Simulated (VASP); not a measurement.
# Ga4TeO (P-3m1) in VASP: single point with PBE

Aim: the single point of Ga4TeO with PBE.

All numbers are computed with VASP 6.6.1; they aren't measurements. Logs are shortened: lines on timing, memory, paths and dates and some standing lists are left out, and cuts for length are marked.

## (1) The cell of the first run

The structure is trigonal, space group P-3m1 (No. 164). The conventional cell has a = 4.000 Å, b = 4.000 Å, c = 10.454 Å, α = 90.00°, β = 90.00°, γ = 120.00°. Within 3.3 Å of Ga (site symmetry 3m) lie 3 O at 2.48 Å and 4 Ga at 2.70 to 2.92 Å. Within 3.6 Å of Ga (site symmetry 3m) lie 1 Ga at 2.70 Å and 3 Te at 2.83 Å. Within 3.7 Å of Te (site symmetry -3m) lie 6 Ga at 2.83 Å. Within 3.3 Å of O (site symmetry -3m) lie 6 Ga at 2.48 Å.

## (2) Single point, PBE

The input, INCAR:

```
SYSTEM = Ga4TeO
  PREC = Accurate
  ENCUT = 600
  EDIFF = 1E-6
  ISMEAR = 0
  SIGMA = 0.15
  LREAL = .False.
  LASPH = .True.
  NELM = 120
  ALGO = Normal
  ISIF = 2
  LWAVE = .False.
  LCHARG = .False.
  GGA = PE
  NBANDS = 41
  GGA_COMPAT = .False.
```

The input, KPOINTS:

```
Automatic mesh
0
Gamma
  4 4 2
  0 0 0
```

The input, POSCAR:

```
Ga4TeO
1.0
    4.0004067568      0.0000000000      0.0000000000
   -2.0002033784      3.4644538769      0.0000000000
    0.0000000000      0.0000000000     10.4542485876
Ga Te O
4 1 1
Direct
    0.6666666667      0.3333333333      0.5851042504
    0.3333333333      0.6666666667      0.4148957496
    0.6666666667      0.3333333333      0.8433290046
    0.3333333333      0.6666666667      0.1566709954
    0.0000000000      0.0000000000      0.0000000000
    0.0000000000      0.0000000000      0.5000000000
```

Potentials or basis: VASP PAW PBE potentials, release 64 (Ga_d, Te, O).

Started as:

```sh
> cat potpaw_PBE.64/Ga_d/POTCAR potpaw_PBE.64/Te/POTCAR potpaw_PBE.64/O/POTCAR > POTCAR
> mpirun -np 1 vasp_std > vasp.out
```

OUTCAR:

```text
SYSTEM = Ga4TeO
   PREC = Accurate
   ENCUT = 600
   EDIFF = 1E-6
   ISMEAR = 0
   LREAL = .False.
   LASPH = .True.
   NELM = 120
   ISIF = 2
   GGA = PE

 ion  position               nearest neighbor table
   1  0.667  0.333  0.585-   3 2.70   2 2.92   2 2.92   2 2.92
   2  0.333  0.667  0.415-   4 2.70   1 2.92   1 2.92   1 2.92
   3  0.667  0.333  0.843-   1 2.70   5 2.83   5 2.83   5 2.83
   4  0.333  0.667  0.157-   2 2.70   5 2.83   5 2.83   5 2.83
   5  0.000  0.000  0.000-   3 2.83   4 2.83   3 2.83   4 2.83   3 2.83   4 2.83
   6  0.000  0.000  0.500-

  LATTYP: Found a hexagonal cell.
 ALAT       =     4.0004067568
 C/A-ratio  =     2.6132964029

  Lattice vectors:

 A1 = (   4.0004067568,   0.0000000000,   0.0000000000)
 A2 = (  -2.0002033784,   3.4644538769,   0.0000000000)
 A3 = (   0.0000000000,   0.0000000000,  10.4542485876)

Analysis of symmetry for initial positions (statically):
=====================================================================
 Subroutine PRICEL returns:
 Original cell was already a primitive cell.

 Routine SETGRP: Setting up the symmetry group for a
 hexagonal supercell.

 Subroutine GETGRP returns: Found 12 space group operations
 (whereof 12 operations were pure point group operations)
 out of a pool of 24 trial point group operations.

The static configuration has the point symmetry D_3d.

Analysis of symmetry for dynamics (positions and initial velocities):
=====================================================================
 Subroutine PRICEL returns:
 Original cell was already a primitive cell.

 Routine SETGRP: Setting up the symmetry group for a
 hexagonal supercell.

 Subroutine GETGRP returns: Found 12 space group operations
 (whereof 12 operations were pure point group operations)
 out of a pool of 24 trial point group operations.

The dynamic configuration has the point symmetry D_3d.

 Subroutine INISYM returns: Found 12 space group operations
 (whereof 12 operations are pure point group operations),
 and found     1 'primitive' translations

----------------------------------------------------------------------------------------

                                     Primitive cell

  volume of cell :     144.8878

  direct lattice vectors                    reciprocal lattice vectors
     4.000406757  0.000000000  0.000000000     0.249974580  0.144322891  0.000000000
    -2.000203378  3.464453877  0.000000000     0.000000000  0.288645782  0.000000000
     0.000000000  0.000000000 10.454248588     0.000000000  0.000000000  0.095654890

  length of vectors
     4.000406757  4.000406757 10.454248588     0.288645782  0.288645782  0.095654890

  position of ions in fractional coordinates (direct lattice)
     0.666666667  0.333333333  0.585104250
     0.333333333  0.666666667  0.414895750
     0.666666667  0.333333333  0.843329005
     0.333333333  0.666666667  0.156670995
     0.000000000  0.000000000  0.000000000
     0.000000000  0.000000000  0.500000000

  ion indices of the primitive-cell ions
   primitive index   ion index
                 1           1
                 2           2
                 3           3
                 4           4
                 5           5
                 6           6

----------------------------------------------------------------------------------------

 KPOINTS: Automatic mesh

Automatic generation of k-mesh.
 Grid dimensions read from file:
 generate k-points for:    4    4    2

 Generating k-lattice:

  Cartesian coordinates                     Fractional coordinates (reciprocal lattice)
     0.062493645  0.036080723  0.000000000     0.250000000  0.000000000  0.000000000
     0.000000000  0.072161446  0.000000000     0.000000000  0.250000000  0.000000000
     0.000000000  0.000000000  0.047827445     0.000000000  0.000000000  0.500000000

  Length of vectors
     0.072161446  0.072161446  0.047827445

  Shift w.r.t. Gamma in fractional coordinates (k-lattice)
     0.000000000  0.000000000  0.000000000

 Subroutine IBZKPT returns following result:
 ===========================================

 Found      8 irreducible k-points:

 Following reciprocal coordinates:
            Coordinates               Weight
  0.000000  0.000000  0.000000      1.000000
  0.250000 -0.000000  0.000000      6.000000
  0.500000 -0.000000  0.000000      3.000000
  0.250000  0.250000  0.000000      6.000000
  0.000000  0.000000  0.500000      1.000000
  0.250000 -0.000000  0.500000      6.000000
  0.500000 -0.000000  0.500000      3.000000
  0.250000  0.250000  0.500000      6.000000
   k-points           NKPTS =      8   k-points in BZ     NKDIM =      8   number of bands    NBANDS=     41
   number of dos      NEDOS =    301   number of ions     NIONS =      6
   total plane-waves  NPLWV =  86016
   dimension x,y,z NGX =    32 NGY =   32 NGZ =   84
   dimension x,y,z NGXF=    64 NGYF=   64 NGZF=  168
   ions per type =               4   1   1
   NGX,Y,Z   is equivalent  to a cutoff of  13.30, 13.30, 13.36 a.u.
   NGXF,Y,Z  is equivalent  to a cutoff of  26.60, 26.60, 26.72 a.u.
 SYSTEM =  Ga4TeO
   PREC   = accura    normal or accurate (medium, high low for compatibility)
   ISTART =      0    job   : 0-new  1-cont  2-samecut
   ICHARG =      2    charge: 1-file 2-atom 10-const
   ISPIN  =      1    spin polarized calculation?
   LNONCOLLINEAR =      F non collinear calculations
   LSORBIT =      F    spin-orbit coupling
   LASPH  =      T    aspherical Exc in radial PAW
   ENCUT  =  600.0 eV  44.10 Ry    6.64 a.u.   7.99  7.99 20.88*2*pi/ulx,y,z
   NELM   =    120;   NELMIN=  2; NELMDL= -5     # of ELM steps
   EDIFF  = 0.1E-05   stopping-criterion for ELM
   LREAL  =      F    real-space projection
[... 7 lines left out ...]
   TEBEG  =    0.0;   TEEND  =   0.0 temperature during run
   PSTRESS=    0.0 pullay stress
   NELECT =      64.0000    total number of electrons
   NUPDOWN=      -1.0000    fix difference up-down
   EMIN   =  10.00;   EMAX   =-10.00  energy-range for DOS
   EFERMI =   0.00;   METHOD = LEGACY
   ISMEAR =     0;   SIGMA  =   0.15  broadening in eV -4-tet -1-fermi 0-gaus
   EFERMI_NEDOS =   21; number of points for ismear=-14 and -15
   IALGO  =     38    algorithm
   IMIX   =      4    mixing-type and parameters
     AMIX     =   0.40;   BMIX     =  1.00
     AMIX_MAG =   1.60;   BMIX_MAG =  1.00
  volume/ion in A,a.u.               =      24.15       162.96
  Fermi-wavevector in a.u.,A,eV,Ry     =   1.246783  2.356078 21.149822  1.554468
  Thomas-Fermi vector in A             =   2.380945
   LORBIT       =      0    0 simple, 1 ext, 2 COOP (PROOUT), +10 PAW based schemes
   GGA     = PE    functional components
   LHFCALC =     F    Hartree Fock is set to
   AEXX    =    0.0000 exact exchange contribution
   IVDW    =     0    specifies the selected vdW correction
   LEPSILON=     F    determine dielectric tensor
   LRPA    =     F    only Hartree local field effects (RPA)
 non-spin polarized calculation
 Gauss-broadening in eV      SIGMA  =   0.15
  energy-cutoff  :      600.00
  volume of cell :      144.89
 maximum number of plane-waves:      4862
 NGX is ok and might be reduce to    32

 number of electron      64.0000003 magnetization

 Free energy of the ion-electron system (eV)
  ---------------------------------------------------
  ext. energy  EPLUGINS =         0.00000000
  ---------------------------------------------------
  free energy    TOTEN  =       -20.51131229 eV

  energy without entropy =      -20.50069818  energy(sigma->0) =      -20.50600523

 E-fermi :   3.9959     XC(G=0):  -9.2388

 val. band max:        3.7207396172   @ k =   0.0000   0.0000   0.5000
 cond. band min:       4.0759140083   @ k =   0.5000  -0.0000   0.5000
 fundamental gap:      0.3551743911
 Fermi energy:         3.9959107730

 k-point     1 :       0.0000    0.0000    0.0000
  band No.  band energies     occupation
      1     -13.9289      2.00000
      2     -11.1373      2.00000
      3     -11.1009      2.00000
      4     -11.1009      2.00000
      5     -11.0861      2.00000
      6     -11.0658      2.00000
[... 33 lines left out ...]
     40       8.4712      0.00000
     41       8.4712      0.00000

 k-point     2 :       0.2500   -0.0000    0.0000
  band No.  band energies     occupation
      1     -13.8632      2.00000
      2     -11.1275      2.00000
      3     -11.0999      2.00000
      4     -11.0968      2.00000
      5     -11.0882      2.00000
      6     -11.0739      2.00000
[... 33 lines left out ...]
     40       9.0014      0.00000
     41       9.1538      0.00000

 k-point     3 :       0.5000   -0.0000    0.0000
  band No.  band energies     occupation
      1     -13.7987      2.00000
      2     -11.1230      2.00000
      3     -11.1116      2.00000
      4     -11.0995      2.00000
      5     -11.0984      2.00000
      6     -11.0500      2.00000
[... 33 lines left out ...]
     40       9.5367      0.00000
     41       9.6755      0.00000

 k-point     4 :       0.2500    0.2500    0.0000
  band No.  band energies     occupation
      1     -13.7993      2.00000
      2     -11.1249      2.00000
      3     -11.1147      2.00000
      4     -11.0971      2.00000
      5     -11.0801      2.00000
      6     -11.0687      2.00000
[... 33 lines left out ...]
     40       8.4541      0.00000
     41       9.4605      0.00000

 k-point     5 :       0.0000    0.0000    0.5000
  band No.  band energies     occupation
      1     -13.9289      2.00000
      2     -11.1379      2.00000
      3     -11.1006      2.00000
      4     -11.1006      2.00000
      5     -11.0856      2.00000
      6     -11.0628      2.00000
[... 33 lines left out ...]
     40       9.0628      0.00000
     41       9.0628      0.00000

 k-point     6 :       0.2500   -0.0000    0.5000
  band No.  band energies     occupation
      1     -13.8632      2.00000
      2     -11.1279      2.00000
      3     -11.0987      2.00000
      4     -11.0979      2.00000
      5     -11.0885      2.00000
      6     -11.0677      2.00000
[... 33 lines left out ...]
     40       8.7857      0.00000
     41       9.6347      0.00000

 k-point     7 :       0.5000   -0.0000    0.5000
  band No.  band energies     occupation
      1     -13.7987      2.00000
      2     -11.1212      2.00000
      3     -11.1126      2.00000
      4     -11.0973      2.00000
      5     -11.0955      2.00000
      6     -11.0600      2.00000
[... 33 lines left out ...]
     40       8.3180      0.00000
     41       8.6059      0.00000

 k-point     8 :       0.2500    0.2500    0.5000
  band No.  band energies     occupation
      1     -13.7993      2.00000
      2     -11.1183      2.00000
      3     -11.1146      2.00000
      4     -11.0981      2.00000
      5     -11.0922      2.00000
      6     -11.0612      2.00000
[... 33 lines left out ...]
     40       8.6396      0.00000
     41       9.5372      0.00000

------------------------ aborting loop because EDIFF is reached ----------------------------------------

  FORCE on cell =-STRESS in cart. coord.  units (eV):
  Direction    XX          YY          ZZ          XY          YZ          ZX
  --------------------------------------------------------------------------------------
  -------------------------------------------------------------------------------------
  Total        0.2417000      0.2417000      0.3028428      0.0000000      0.0000000      0.0000000
  in kB        2.6727318      2.6727318      3.3488534      0.0000000      0.0000000      0.0000000
  external PRESSURE =       2.8981057 kB  Pullay stress =       0.0000000 kB

 VOLUME and BASIS-vectors are now :
 -----------------------------------------------------------------------------
  energy-cutoff  :      600.00
  volume of cell :      144.89
      direct lattice vectors                 reciprocal lattice vectors
     4.000406757  0.000000000  0.000000000     0.249974580  0.144322891  0.000000000
    -2.000203378  3.464453877  0.000000000     0.000000000  0.288645782  0.000000000
     0.000000000  0.000000000 10.454248588     0.000000000  0.000000000  0.095654890

 POSITION                                       TOTAL-FORCE (eV/Angst)
 -----------------------------------------------------------------------------------
      2.00020      1.15482      6.11683         0.000000     -0.000000      0.030368
     -0.00000      2.30964      4.33742        -0.000000      0.000000     -0.030368
      2.00020      1.15482      8.81637         0.000000      0.000000     -0.038835
     -0.00000      2.30964      1.63788        -0.000000     -0.000000      0.038835
      0.00000      0.00000      0.00000         0.000000      0.000000      0.000000
      0.00000      0.00000      5.22712         0.000000      0.000000      0.000000
 -----------------------------------------------------------------------------------
    total drift:                               -0.000000      0.000000      0.000000

  FREE ENERGIE OF THE ION-ELECTRON SYSTEM (eV)
  ---------------------------------------------------
  free  energy   TOTEN  =       -20.5113122914 eV

  energy  without entropy=      -20.5006981774  energy(sigma->0) =      -20.50600523
```

Wall time 70 s (1 thread of Intel Xeon 8481C, shared host); peak memory 0.3 GiB.

What came out:

- Free energy: -20.5113 eV
- Pressure: 0.3 GPa
- Largest force: 0.039 eV/Å
- Band gap on the k mesh: zero (bands 32 and 33 overlap by 0.80 eV)

Forces in eV/Å, atoms in the order of the input:
```
Ga   0.000  0.000  0.030
Ga   0.000  0.000 -0.030
Ga   0.000  0.000 -0.039
Ga   0.000  0.000  0.039
Te   0.000  0.000  0.000
O    0.000  0.000  0.000
```

Levels at points of the mesh, in eV from the Fermi level:
```tsv
k point	band 29	band 30	band 31	band 32	band 33	band 34	band 35	band 36
(0.00, 0.00, 0.00)	-1.54	-1.28	-1.28	0.88	1.90	2.30	2.30	3.30
(0.50, 0.00, 0.00)	-3.29	-2.72	-2.34	-0.70	0.54	0.66	1.99	2.13
(0.00, 0.00, 0.50)	-1.28	-1.28	-1.16	-0.28	2.36	2.61	2.61	2.73
(0.50, 0.00, 0.50)	-3.39	-2.73	-1.52	-0.95	0.08	1.17	1.43	2.16
```

Caveat: the k points lie up to 0.45 Å⁻¹ apart, too coarse for converged energies and pressures of a metal; spin-orbit coupling is left out, which moves the levels of the heavy elements.

The gap in the log of VASP goes by the Fermi energy; the results here count the filled bands.